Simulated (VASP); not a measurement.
# WSe3 (P6_3/mmc) in VASP: notebook, part 2 of 2

VASP 6.6.1. Earlier steps stand in the parts before.

## 3. Relaxation of cell and atoms, PBE, collinear spin, zero start

This run uses another cell than the first one, of 22.89 Å³/atom.

INCAR

```
SYSTEM = WSe3
  ALGO = Normal
  EDIFF = 1E-6
  EDIFFG = -0.04
  ENCUT = 600
  GGA = PE
  IBRION = 2
  ISIF = 3
  ISMEAR = 0
  ISPIN = 2
  LASPH = .True.
  LCHARG = .False.
  LMAXMIX = 4
  LORBIT = 11
  LREAL = .False.
  LWAVE = .False.
  MAGMOM = 0 0 0 0 0 0 0 0
  NELM = 150
  NSW = 90
  PREC = Accurate
  SIGMA = 0.1
```

KPOINTS

```
k-points
0
Gamma
  3 3 4
  0 0 0
```

POSCAR

```
WSe3
1.0
    6.4256602500      0.0000000000      0.0000000000
   -3.2128301300      5.5647850200      0.0000000000
    0.0000000000      0.0000000000      5.1204691900
W Se
2 6
Direct
    0.6666666700      0.3333333300      0.2500000000
    0.3333333300      0.6666666700      0.7500000000
    0.3251500100      0.1625750100      0.7500000000
    0.8374249900      0.1625750100      0.7500000000
    0.8374249900      0.6748499900      0.7500000000
    0.6748499900      0.8374249900      0.2500000000
    0.1625750100      0.8374249900      0.2500000000
    0.1625750100      0.3251500100      0.2500000000
```

Potentials or basis: VASP PAW PBE potentials, release 64 (W_sv, Se).

On the command line:

```
cat potpaw_PBE.64/W_sv/POTCAR potpaw_PBE.64/Se/POTCAR > POTCAR
mpirun -np 1 vasp_std > vasp.out
```

OUTCAR:

```text
SYSTEM = WSe3
   EDIFF = 1E-6
   EDIFFG = -0.04
   ENCUT = 600
   GGA = PE
   IBRION = 2
   ISIF = 3
   ISMEAR = 0
   ISPIN = 2
   LASPH = .True.
   LORBIT = 11
   LREAL = .False.
   NELM = 150
   NSW = 90
   PREC = Accurate

 ion  position               nearest neighbor table
   1  0.667  0.333  0.250-
   2  0.333  0.667  0.750-
   3  0.325  0.163  0.750-
   4  0.837  0.163  0.750-
   5  0.837  0.675  0.750-
   6  0.675  0.837  0.250-
   7  0.163  0.837  0.250-
   8  0.163  0.325  0.250-

  LATTYP: Found a hexagonal cell.
 ALAT       =     6.4256602500
 C/A-ratio  =     0.7968782959

  Lattice vectors:

 A1 = (   6.4256602500,   0.0000000000,   0.0000000000)
 A2 = (  -3.2128301300,   5.5647850200,   0.0000000000)
 A3 = (   0.0000000000,   0.0000000000,   5.1204691900)

Analysis of symmetry for initial positions (statically):
=====================================================================
 Subroutine PRICEL returns:
 Original cell was already a primitive cell.

 Routine SETGRP: Setting up the symmetry group for a
 hexagonal supercell.

 Subroutine GETGRP returns: Found 24 space group operations
 (whereof 12 operations were pure point group operations)
 out of a pool of 24 trial point group operations.

The static configuration has the point symmetry D_3d.
 The point group associated with its full space group is D_6h.

Analysis of symmetry for dynamics (positions and initial velocities):
=====================================================================
 Subroutine PRICEL returns:
 Original cell was already a primitive cell.

 Routine SETGRP: Setting up the symmetry group for a
 hexagonal supercell.

 Subroutine GETGRP returns: Found 24 space group operations
 (whereof 12 operations were pure point group operations)
 out of a pool of 24 trial point group operations.

The dynamic configuration has the point symmetry D_3d.
 The point group associated with its full space group is D_6h.

Analysis of structural, dynamic, and magnetic symmetry:
=====================================================================
 Subroutine PRICEL returns:
 Original cell was already a primitive cell.

 Routine SETGRP: Setting up the symmetry group for a
 hexagonal supercell.

 Subroutine GETGRP returns: Found 24 space group operations
 (whereof 12 operations were pure point group operations)
 out of a pool of 24 trial point group operations.

The overall configuration has the point symmetry D_3d.
 The point group associated with its full space group is D_6h.

 Subroutine INISYM returns: Found 24 space group operations
 (whereof 12 operations are pure point group operations),
 and found     1 'primitive' translations

----------------------------------------------------------------------------------------

                                     Primitive cell

  volume of cell :     183.0948

[... 66 lines left out ...]
   k-points           NKPTS =      9   k-points in BZ     NKDIM =      9   number of bands    NBANDS=     38
   number of dos      NEDOS =    301   number of ions     NIONS =      8
   total plane-waves  NPLWV = 122472
   dimension x,y,z NGX =    54 NGY =   54 NGZ =   42
   dimension x,y,z NGXF=   108 NGYF=  108 NGZF=   84
   ions per type =               2   6
   NGX,Y,Z   is equivalent  to a cutoff of  13.97, 13.97, 13.64 a.u.
   NGXF,Y,Z  is equivalent  to a cutoff of  27.94, 27.94, 27.27 a.u.
 SYSTEM =  WSe3
   PREC   = accura    normal or accurate (medium, high low for compatibility)
   ISTART =      0    job   : 0-new  1-cont  2-samecut
   ICHARG =      2    charge: 1-file 2-atom 10-const
   ISPIN  =      2    spin polarized calculation?
   LNONCOLLINEAR =      F non collinear calculations
   LSORBIT =      F    spin-orbit coupling
   LASPH  =      T    aspherical Exc in radial PAW
   ENCUT  =  600.0 eV  44.10 Ry    6.64 a.u.  12.83 12.83 10.23*2*pi/ulx,y,z
   NELM   =    150;   NELMIN=  2; NELMDL= -5     # of ELM steps
   EDIFF  = 0.1E-05   stopping-criterion for ELM
   LREAL  =      F    real-space projection
   EDIFFG = -.4E-01   stopping-criterion for IOM
   NSW    =     90    number of steps for IOM
   IBRION =      2    ionic relax: 0-MD 1-quasi-New 2-CG
   NFREE  =      1    steps in history (QN), initial steepest desc. (CG)
   ISIF   =      3    stress and relaxation
   ISYM   =      2    0-nonsym 1-usesym 2-fastsym
   POTIM  = 0.5000    time-step for ionic-motion
   TEBEG  =    0.0;   TEEND  =   0.0 temperature during run
   PSTRESS=    0.0 pullay stress
   NELECT =      64.0000    total number of electrons
   NUPDOWN=      -1.0000    fix difference up-down
   EMIN   =  10.00;   EMAX   =-10.00  energy-range for DOS
   EFERMI =   0.00;   METHOD = LEGACY
   ISMEAR =     0;   SIGMA  =   0.10  broadening in eV -4-tet -1-fermi 0-gaus
   EFERMI_NEDOS =   21; number of points for ismear=-14 and -15
   IALGO  =     38    algorithm
   IMIX   =      4    mixing-type and parameters
     AMIX     =   0.40;   BMIX     =  1.00
     AMIX_MAG =   1.60;   BMIX_MAG =  1.00
  volume/ion in A,a.u.               =      22.89       154.45
  Fermi-wavevector in a.u.,A,eV,Ry     =   1.153213  2.179257 18.094390  1.329900
  Thomas-Fermi vector in A             =   2.289859
   LORBIT       =     11    0 simple, 1 ext, 2 COOP (PROOUT), +10 PAW based schemes
   GGA     = PE    functional components
   LHFCALC =     F    Hartree Fock is set to
   AEXX    =    0.0000 exact exchange contribution
   IVDW    =     0    specifies the selected vdW correction
   LEPSILON=     F    determine dielectric tensor
   LRPA    =     F    only Hartree local field effects (RPA)
 conjugate gradient relaxation of ions
 spin polarized calculation
 Gauss-broadening in eV      SIGMA  =   0.10
  energy-cutoff  :      600.00
  volume of cell :      183.09
 maximum number of plane-waves:      6136
 NGX is ok and might be reduce to    54

--------------------------------------- Ionic step        1  -------------------------------------------

 number of electron      64.0000004 magnetization       0.0219190

 number of electron      64.0000004 magnetization      -0.0073884

 Free energy of the ion-electron system (eV)
  ---------------------------------------------------
  ext. energy  EPLUGINS =         0.00000000
  ---------------------------------------------------
  free energy    TOTEN  =       -37.34315933 eV

  energy without entropy =      -37.29855926  energy(sigma->0) =      -37.32085929

------------------------ aborting loop because EDIFF is reached ----------------------------------------

  FORCE on cell =-STRESS in cart. coord.  units (eV):
  Direction    XX          YY          ZZ          XY          YZ          ZX
  --------------------------------------------------------------------------------------
  -------------------------------------------------------------------------------------
  Total      -15.5112519    -15.5112519    -22.3803647      0.0000000     -0.0000000      0.0000000
  in kB     -135.7317742   -135.7317745   -195.8401958      0.0000001     -0.0000000      0.0000000
  external PRESSURE =    -155.7679148 kB  Pullay stress =       0.0000000 kB
[... 1612 lines left out ...]
     37       7.5711      0.00000
     38       7.5711      0.00000

[... ionic steps 4 to 31 ...]

--------------------------------------- Ionic step       32  -------------------------------------------

 number of electron      63.9999991 magnetization       0.0000000

 number of electron      63.9999991 magnetization      -0.0000000
[... 85 lines left out ...]
 number of electron      63.9999979 magnetization      -0.0000000

 number of electron      63.9999979 magnetization       0.0000000

 Free energy of the ion-electron system (eV)
  ---------------------------------------------------
  ext. energy  EPLUGINS =         0.00000000
  ---------------------------------------------------
  free energy    TOTEN  =       -48.56563777 eV

  energy without entropy =      -48.55245421  energy(sigma->0) =      -48.55904599

 E-fermi :   2.5921     XC(G=0):  -8.4494

 val. band max:        2.3441372513   @ k =   0.0000   0.0000   0.0000
 cond. band min:       2.6435022946   @ k =   0.0000   0.0000   0.2500
 fundamental gap:      0.2993650432
 Fermi energy:         2.5920778185
[... 776 lines left out ...]
  FREE ENERGIE OF THE ION-ELECTRON SYSTEM (eV)
  ---------------------------------------------------
  free  energy   TOTEN  =       -48.5656377682 eV

  energy  without entropy=      -48.5524542125  energy(sigma->0) =      -48.55904599

 reached required accuracy - stopping structural energy minimisation

 total charge

# of ion       s       p       d       tot
------------------------------------------
    1        2.351   6.265   3.320  11.937
    2        2.351   6.265   3.320  11.937
    3        1.487   2.285   0.049   3.821
    4        1.487   2.285   0.049   3.821
    5        1.487   2.285   0.049   3.821
    6        1.487   2.285   0.049   3.821
    7        1.487   2.285   0.049   3.821
    8        1.487   2.285   0.049   3.821
--------------------------------------------------
tot         13.628  26.237   6.931  46.797

 magnetization (x)

# of ion       s       p       d       tot
------------------------------------------
    1        0.000   0.000   0.000   0.000
    2        0.000   0.000   0.000   0.000
    3        0.000  -0.000   0.000  -0.000
    4        0.000  -0.000   0.000  -0.000
    5        0.000  -0.000   0.000  -0.000
    6        0.000  -0.000   0.000  -0.000
    7        0.000  -0.000   0.000  -0.000
    8        0.000  -0.000   0.000  -0.000
--------------------------------------------------
tot          0.000  -0.000   0.000   0.000
```

It took 42 min on 1 thread of Intel Xeon 6975P-C (Granite Rapids), shared host; peak memory 0.53 GiB.

What came out:

* Free energy: -48.5656 eV
* Relaxed volume: 29.67 Å³/atom
* Relaxed cell: a = 9.445 Å, b = 9.445 Å, c = 3.072 Å, α = 90.00°, β = 90.00°, γ = 120.00°
* Space group after relaxing (to 0.1 Å): P6_3/mmc (No. 194)
* Energy gained by relaxing: 1402.8 meV/atom
* Ionic steps: 34
* Pressure after relaxing: 0.0 GPa
* Largest force after relaxing: 0.004 eV/Å
* Band gap on the k mesh: 0.04 eV (least direct gap 0.23 eV)
* Net moment: 0.00 μB per cell
* Valence electrons inside the program's atomic spheres: W 11.94; Se 3.82

Forces in eV/Å, atoms in the order of the input:
```
W    0.000  0.000  0.000
W    0.000  0.000  0.000
Se  -0.003 -0.002  0.000
Se   0.003 -0.002  0.000
Se   0.000  0.004  0.000
Se   0.003  0.002  0.000
Se  -0.003  0.002  0.000
Se   0.000 -0.004  0.000
```

Stress tensor (GPa, compression positive):
```
 0.06  0.00  0.00
 0.00  0.06  0.00
 0.00  0.00 -0.13
```

Step by step:
```tsv
step	energy change (eV)	largest force (eV/Å)	pressure (GPa)	volume (Å³)
1	0.0000	1.8992	-15.58	183.09
2	-2.8049	1.6046	17.28	130.14
3	-3.2278	1.8902	3.72	141.14
4	-4.1763	0.5376	5.74	141.40
5	-4.3284	0.5488	8.97	141.48
6	-4.8812	0.3223	-1.01	157.81
7	-4.8837	0.1390	-4.64	168.21
8	-5.6282	0.1317	-0.58	172.97
9	-8.7228	3.1730	19.10	177.38
10	-7.6906	4.7434	29.76	175.26
11	-8.3874	3.9185	23.04	176.71
12	-8.4478	3.9053	22.93	177.47
13	-8.6518	3.8733	22.36	179.69
14	-8.9104	3.6108	22.56	183.88
15	-8.8855	3.5052	22.86	185.34
16	-9.0708	3.3134	21.67	186.45
17	-9.5717	2.7593	18.30	189.81
18	-10.3418	1.7514	12.31	196.65
19	-11.0770	0.0923	2.93	210.81
20	-11.1173	0.2881	0.87	214.82
21	-11.1180	0.3462	0.56	215.47
22	-11.1249	0.3285	0.52	215.64
23	-11.1416	0.2749	0.39	216.14
24	-11.1571	0.1675	0.18	217.14
25	-11.1574	0.1506	0.15	217.30
26	-11.1598	0.1358	0.21	217.52
27	-11.1666	0.0900	0.37	218.19
28	-11.1768	0.0026	0.72	219.51
29	-11.1846	0.1950	1.43	222.17
30	-11.1863	0.1904	1.39	222.50
31	-11.1911	0.1771	1.28	223.47
32	-11.1995	0.1505	1.07	225.43
33	-11.2122	0.1000	0.68	229.36
34	-11.2225	0.0040	-0.01	237.35
```

Final structure:
```
W Se
1.0
     9.44485    0.00000    0.00000
    -4.72242    8.17948    0.00000
     0.00000    0.00000    3.07235
W Se
2 6
Direct
  0.66667 0.33333 0.25000
  0.33333 0.66667 0.75000
  0.42319 0.21160 0.75000
  0.78840 0.21160 0.75000
  0.78840 0.57681 0.75000
  0.57681 0.78840 0.25000
  0.21160 0.78840 0.25000
  0.21160 0.42319 0.25000
```

Caveat: the volume moved by over 15 % at a fixed basis, so the end points are rough; spin-orbit coupling is left out, which moves the levels of the heavy elements; this functional lacks dispersion, which binds layers or chains, so the pressure and a relaxed spacing across them are unreliable.

The gap in the log of VASP goes by the Fermi energy; the results here count the filled bands.